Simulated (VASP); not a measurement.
# Al2O3 (R-3c) in VASP: further runs

Al2O3 is run at these levels: PBE; tasks: single point.

Everything below comes from runs of VASP 6.6.1. Logs are shortened: lines on timing, memory, paths and dates and some standing lists are left out, and cuts for length are marked.

## (1) The cell of the first run

The structure is trigonal, space group R-3c (No. 167). The conventional cell has a = 4.663 Å, b = 4.663 Å, c = 12.730 Å, α = 90.00°, β = 90.00°, γ = 120.00°. Within 2.4 Å of Al (site symmetry 3) lie 6 O at 1.82 to 1.93 Å. O (site symmetry 2) has 4 Al at 1.82 to 1.93 Å and 12 O at 2.48 to 2.80 Å within 2.9 Å.

## (2) Single point, PBE (7.99 Å³/atom)

Input file INCAR:

```
PREC = Accurate ; ENCUT = 520
EDIFF = 1E-6 ; ISMEAR = -1
SIGMA = 0.02 ; LREAL = F
LASPH = T ; NELM = 80
ALGO = Normal ; ISIF = 2
LWAVE = F ; LCHARG = F
GGA = PE ; NBANDS = 35
```

Input file KPOINTS:

```
Automatic mesh
0
Gamma
  8 8 8
```

Input file POSCAR:

```
Al2O3
1.0
    2.3316598353      1.3461844335      4.2434364115
   -2.3316598353      1.3461844335      4.2434364115
    0.0000000000     -2.6923688671      4.2434364115
Al O
4 6
Direct
    0.3518491242      0.3518491242      0.3518491242
    0.1481508758      0.1481508758      0.1481508758
    0.6481508758      0.6481508758      0.6481508758
    0.8518491242      0.8518491242      0.8518491242
    0.5571628280      0.9428371720      0.2500000000
    0.2500000000      0.5571628280      0.9428371720
    0.9428371720      0.2500000000      0.5571628280
    0.4428371720      0.0571628280      0.7500000000
    0.7500000000      0.4428371720      0.0571628280
    0.0571628280      0.7500000000      0.4428371720
```

Potentials or basis: VASP PAW PBE potentials, release 64 (Al, O).

Run with:

```sh
$ cat potpaw_PBE.64/Al/POTCAR potpaw_PBE.64/O/POTCAR > POTCAR
$ mpirun -np 1 vasp_std > vasp.out
```

OUTCAR:

```text
PREC = Accurate
   ENCUT = 520
   EDIFF = 1E-6
   ISMEAR = -1
   LREAL = F
   LASPH = T
   NELM = 80
   ISIF = 2
   GGA = PE

 ion  position               nearest neighbor table
   1  0.352  0.352  0.352-   9 1.82   8 1.82  10 1.82   7 1.93   6 1.93   5 1.93   2 2.59   3 2.73
                             3 2.73   3 2.73   2 3.16   2 3.16   2 3.16
   2  0.148  0.148  0.148-  10 1.82   8 1.82   9 1.82   6 1.93   7 1.93   5 1.93   1 2.59   4 2.73
                             4 2.73   4 2.73   1 3.16   1 3.16   1 3.16
   3  0.648  0.648  0.648-   6 1.82   5 1.82   7 1.82  10 1.93   9 1.93   8 1.93   4 2.59   1 2.73
                             1 2.73   1 2.73   4 3.16   4 3.16   4 3.16
   4  0.852  0.852  0.852-   7 1.82   5 1.82   6 1.82   9 1.93  10 1.93   8 1.93   3 2.59   2 2.73
                             2 2.73   2 2.73   3 3.16   3 3.16   3 3.16
   5  0.557  0.943  0.250-   3 1.82   4 1.82   1 1.93   2 1.93
   6  0.250  0.557  0.943-   3 1.82   4 1.82   2 1.93   1 1.93
   7  0.943  0.250  0.557-   4 1.82   3 1.82   1 1.93   2 1.93
   8  0.443  0.057  0.750-   1 1.82   2 1.82   3 1.93   4 1.93
   9  0.750  0.443  0.057-   1 1.82   2 1.82   4 1.93   3 1.93
  10  0.057  0.750  0.443-   2 1.82   1 1.82   3 1.93   4 1.93

  LATTYP: Found a trigonal (rhomboedric) cell.
 ALAT       =     5.0254952686
 COS(alpha) =     0.5694707703

  Lattice vectors:

 A1 = (   2.3316598353,   1.3461844335,   4.2434364115)
 A2 = (  -2.3316598353,   1.3461844335,   4.2434364115)
 A3 = (   0.0000000000,  -2.6923688671,   4.2434364115)

Analysis of symmetry for initial positions (statically):
=====================================================================
 Subroutine PRICEL returns:
 Original cell was already a primitive cell.

 Routine SETGRP: Setting up the symmetry group for a
 trigonal (rhombohedral) supercell.

 Subroutine GETGRP returns: Found 12 space group operations
 (whereof  6 operations were pure point group operations)
 out of a pool of 12 trial point group operations.

The static configuration has the point symmetry S_6 .
 The point group associated with its full space group is D_3d.

Analysis of symmetry for dynamics (positions and initial velocities):
=====================================================================
 Subroutine PRICEL returns:
 Original cell was already a primitive cell.

 Routine SETGRP: Setting up the symmetry group for a
 trigonal (rhombohedral) supercell.

 Subroutine GETGRP returns: Found 12 space group operations
 (whereof  6 operations were pure point group operations)
 out of a pool of 12 trial point group operations.

[... 128 lines left out ...]
   NELECT =      48.0000    total number of electrons
   NUPDOWN=      -1.0000    fix difference up-down
   EMIN   =  10.00;   EMAX   =-10.00  energy-range for DOS
   EFERMI =   0.00;   METHOD = LEGACY
   ISMEAR =    -1;   SIGMA  =   0.02  broadening in eV -4-tet -1-fermi 0-gaus
   EFERMI_NEDOS =   21; number of points for ismear=-14 and -15
   IALGO  =     38    algorithm
   IMIX   =      4    mixing-type and parameters
     AMIX     =   0.40;   BMIX     =  1.00
     AMIX_MAG =   1.60;   BMIX_MAG =  1.00
  volume/ion in A,a.u.               =       7.99        53.93
  Fermi-wavevector in a.u.,A,eV,Ry     =   1.381261  2.610204 25.958301  1.907881
  Thomas-Fermi vector in A             =   2.506062
   LORBIT       =      0    0 simple, 1 ext, 2 COOP (PROOUT), +10 PAW based schemes
   GGA     = PE    functional components
   LHFCALC =     F    Hartree Fock is set to
   AEXX    =    0.0000 exact exchange contribution
   IVDW    =     0    specifies the selected vdW correction
   LEPSILON=     F    determine dielectric tensor
   LRPA    =     F    only Hartree local field effects (RPA)
 non-spin polarized calculation
  energy-cutoff  :      520.00
  volume of cell :       79.92
 maximum number of plane-waves:      2173
 NGX is ok and might be reduce to    40

 number of electron      47.9999997 magnetization

 Free energy of the ion-electron system (eV)
  ---------------------------------------------------
  ext. energy  EPLUGINS =         0.00000000
  ---------------------------------------------------
  free energy    TOTEN  =       -74.23934378 eV

  energy without entropy =      -74.23934378  energy(sigma->0) =      -74.23934378

 E-fermi :   7.3187     XC(G=0): -11.9946

 val. band max:        6.8705565749   @ k =   0.0000   0.0000   0.0000
 cond. band min:      13.8873007078   @ k =   0.0000   0.0000   0.0000
 fundamental gap:      7.0167441329
 Fermi energy:         7.3186742597

 k-point     1 :       0.0000    0.0000    0.0000
  band No.  band energies     occupation
      1     -12.8744      2.00000
      2     -10.2919      2.00000
      3      -9.9771      2.00000
      4      -9.9771      2.00000
      5      -9.6407      2.00000
      6      -9.6407      2.00000
[... 901 lines left out ...]
     34      20.5900      0.00000
     35      21.2044      0.00000

 [... further k-points ...]

------------------------ aborting loop because EDIFF is reached ----------------------------------------

  FORCE on cell =-STRESS in cart. coord.  units (eV):
  Direction    XX          YY          ZZ          XY          YZ          ZX
  --------------------------------------------------------------------------------------
  -------------------------------------------------------------------------------------
  Total       12.9159636     12.9159636     12.1533915      0.0000000     -0.0000000      0.0000000
  in kB      258.9397285    258.9397285    243.6516541      0.0000000     -0.0000000      0.0000000
  external PRESSURE =     253.8437037 kB  Pullay stress =       0.0000000 kB

 VOLUME and BASIS-vectors are now :
 -----------------------------------------------------------------------------
  energy-cutoff  :      520.00
  volume of cell :       79.92
      direct lattice vectors                 reciprocal lattice vectors
     2.331659835  1.346184433  4.243436412     0.214439513  0.123806711  0.078552687
    -2.331659835  1.346184433  4.243436412    -0.214439513  0.123806711  0.078552687
     0.000000000 -2.692368867  4.243436412     0.000000000 -0.247613421  0.078552687

 POSITION                                       TOTAL-FORCE (eV/Angst)
 -----------------------------------------------------------------------------------
      0.00000     -0.00000      4.47915         0.000000      0.000000     -0.005368
      0.00000     -0.00000      1.88601         0.000000     -0.000000      0.005368
      0.00000     -0.00000      8.25116         0.000000     -0.000000      0.005368
      0.00000     -0.00000     10.84430         0.000000      0.000000     -0.005368
     -0.89926      1.34618      7.42601        -0.004481     -0.000000     -0.000000
     -0.71620     -1.45188      7.42601         0.002240     -0.003880      0.000000
      1.61546      0.10569      7.42601         0.002240      0.003880      0.000000
      0.89926     -1.34618      5.30430         0.004481     -0.000000     -0.000000
      0.71620      1.45188      5.30430        -0.002240      0.003880      0.000000
     -1.61546     -0.10569      5.30430        -0.002240     -0.003880      0.000000
 -----------------------------------------------------------------------------------
    total drift:                               -0.000000     -0.000000      0.000000

  FREE ENERGIE OF THE ION-ELECTRON SYSTEM (eV)
  ---------------------------------------------------
  free  energy   TOTEN  =       -74.2393437766 eV

  energy  without entropy=      -74.2393437766  energy(sigma->0) =      -74.23934378
```

It took 94 s on 1 thread of Intel Xeon 6975P-C (Granite Rapids), shared host; peak memory 0.3 GiB.

Results:

| Item | Value |
| --- | --- |
| Free energy | -74.2393 eV |
| Pressure | 25.4 GPa |
| Largest force | 0.005 eV/Å |
| Band gap on the k mesh | 7.02 eV |

Forces on the atoms (eV/Å):
```
Al   0.000  0.000 -0.005
Al   0.000  0.000  0.005
Al   0.000  0.000  0.005
Al   0.000  0.000 -0.005
O   -0.004  0.000  0.000
O    0.002 -0.004  0.000
O    0.002  0.004  0.000
O    0.004  0.000  0.000
O   -0.002  0.004  0.000
O   -0.002 -0.004  0.000
```

Caveat: the cell stands under pressure.

[end of part 1 of 2]
